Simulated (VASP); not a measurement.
LaB2Ir3:

```
La B Ir
1.0
     5.56142    0.00000    0.00000
    -2.78071    4.81633    0.00000
     0.00000    0.00000    3.12635
La B Ir
1 2 3
Direct
  0.00000 0.00000 0.00000
  0.33333 0.66667 0.00000
  0.66667 0.33333 0.00000
  0.50000 0.00000 0.50000
  0.50000 0.50000 0.50000
  0.00000 0.50000 0.50000
```

```yaml
Program: VASP 6.6.1
Task: relaxation of cell and atoms
Functional: PBEsol
Potentials_or_basis: VASP PAW PBE potentials, release 64 (La, B, Ir)
Cutoff: 600 eV
k_mesh: 6 × 6 × 10
Occupations: gaussian, width 0.05 eV
Spin: no spin polarisation
```

At the start: pressure -4.7 GPa; volume 13.96 Å³/atom.

**Question.** How do energy, volume and symmetry change on relaxing?

**Answer.** Over 11 steps the energy falls by 5.2 meV/atom and the volume is 13.70 Å³/atom (-1.8 %); space group P6/mmm (No. 191, to 0.1 Å) before and after.

The path:
| step | energy change (eV) | largest force (eV/Å) | pressure (GPa) | volume (Å³) |
| --- | --- | --- | --- | --- |
| 1 | 0.0000 | 0.0000 | -4.70 | 83.74 |
| 2 | 0.0840 | 0.0000 | 11.38 | 78.88 |
| 3 | -0.0258 | 0.0000 | -0.02 | 82.11 |
| 4 | -0.0258 | 0.0000 | 0.10 | 82.08 |
| 5 | -0.0269 | 0.0000 | 0.11 | 82.10 |
| 6 | -0.0303 | 0.0000 | 0.15 | 82.14 |
| 7 | -0.0261 | 0.0000 | 0.33 | 82.22 |
| 8 | -0.0312 | 0.0000 | 0.19 | 82.16 |
| 9 | -0.0312 | 0.0000 | 0.20 | 82.17 |
| 10 | -0.0304 | 0.0000 | -0.89 | 82.52 |
| 11 | -0.0312 | 0.0000 | 0.01 | 82.23 |

Final structure:
```xyz
6
Lattice="5.4888 0.0000 0.0000 -2.7444 4.7534 0.0000 0.0000 0.0000 3.1517" Properties=species:S:1:pos:R:3 pbc="T T T"
La    0.0000    0.0000    0.0000
B     0.0000    3.1689    0.0000
B     2.7444    1.5845    0.0000
Ir    2.7444    0.0000    1.5759
Ir    1.3722    2.3767    1.5759
Ir   -1.3722    2.3767    1.5759
```

Caveat: the PAW data sets were made with another functional, which shifts forces and pressure a little.

The PBEsol cell relaxation behind this (6 atoms in its input) took 44 min of wall time on one MPI rank of Intel Xeon Platinum 8259CL (Skylake/Cascade Lake). Launch command: `mpirun -np 1 vasp_std > vasp.out`. The host was shared with other jobs.
